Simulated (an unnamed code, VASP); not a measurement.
**HfTe2 in VASP and in the unnamed code**

```xyz
3
Lattice="3.9048 0.0000 0.0000 -1.9524 3.3817 0.0000 0.0000 0.0000 19.0900" Properties=species:S:1:pos:R:3 pbc="T T T"
Hf    0.0000    0.0000    5.7950
Te    0.0000    2.2545    7.5900
Te    1.9524    1.1272    4.0000
```

Alike in both runs: task single point; functional PBE; dispersion D3(BJ); k mesh 9 × 9 × 1; occupations gaussian, width 0.1 eV; no spin polarisation.

|  | VASP | unnamed code |
| --- | --- | --- |
| version | VASP 6.6.1 | unnamed code |
| potentials or method | VASP PAW PBE potentials, release 64 (Hf_pv, Te), cutoff 400 eV | scalar-relativistic, plane waves, PAW |
| valence electrons in the cell | 22 | 58 |

|  | VASP | unnamed code | unnamed code less VASP |
| --- | --- | --- | --- |
| gap on the k mesh at the Fermi level (eV) | none | none | - |
| rms of the force components (eV/Å) | 0.022 | 0.010 | -0.0122 |

Atom by atom the forces differ by 0.012 eV/Å (rms over components). A gap of «none» marks a metal or a gap that the smearing closes. VASP's potentials hold 22 valence electrons a cell and the unnamed code's 58, so a difference there can come from the potentials and not from the codes.

Spin-orbit coupling is off throughout.

Cost of the runs:

- unnamed code: 6 s of wall time on 2 threads of an AMD EPYC 7R43 (Zen 3), started by `dft run input.yaml --threads 2 --pin off --max-ram 6144MiB --backend cpu --events-out ev --progress --plain --runs-dir out`.

Each run was timed once on a host shared with other jobs, which can slow it. A time includes anything else that the run computed. The unnamed code was a development build.
